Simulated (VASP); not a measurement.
Runs of VASP 6.6.1 on CoSn. The structure is hexagonal, space group P6/mmm (No. 191). The conventional cell has a = 5.246 Å, b = 5.246 Å, c = 4.188 Å, α = 90.00°, β = 90.00°, γ = 120.00°. Within 3.4 Å of Co (site symmetry mmm) lie 6 Sn at 2.58 to 2.62 Å and 4 Co at 2.62 Å. Within 3.4 Å of Sn (site symmetry -6m2) lie 6 Co at 2.58 Å and 3 Sn at 3.03 Å. Within 3.5 Å of Sn (site symmetry 6/mmm) lie 6 Co at 2.62 Å. 

| spin | fixed moment (μB) | pressure (GPa) | moment (μB) |
| --- | --- | --- | --- |
| collinear, zero start | 0.0 | (a) | 0.00 |
| collinear, ferromagnetic start | 5.4 | 11.5 | 5.40 |
| collinear, ferromagnetic start | 3.6 | 7.7 | 3.60 |
| collinear, ferromagnetic start | 1.8 | 5.1 | 1.80 |

Alike in all rows: task single point; level PBE; potentials or basis VASP PAW PBE potentials, release 64 (Co, Sn_d); cell as given; k mesh 5 × 5 × 5; cutoff (eV) 600; smearing gaussian 0.15 eV.

Fill in the values left out.

(a) 4.0.

Caveats: the cell stands under pressure (at least some runs); the total moment is fixed, so each spin has its own Fermi level and the state may be an excited one (at least some runs); the total moment is fixed, so each spin has its own Fermi level (at least some runs); the stress differs along the axes, from 10 to 15 GPa (at least some runs).

Timing: 4 timed runs behind this (PBE single point; inputs of 6 atoms) took 6.2 to 6.7 min of wall time each, on one MPI rank of virtual AMD Turin. Launch command: `mpirun -np 1 vasp_std > vasp.out`. The hosts were shared with other jobs, which can slow a run.
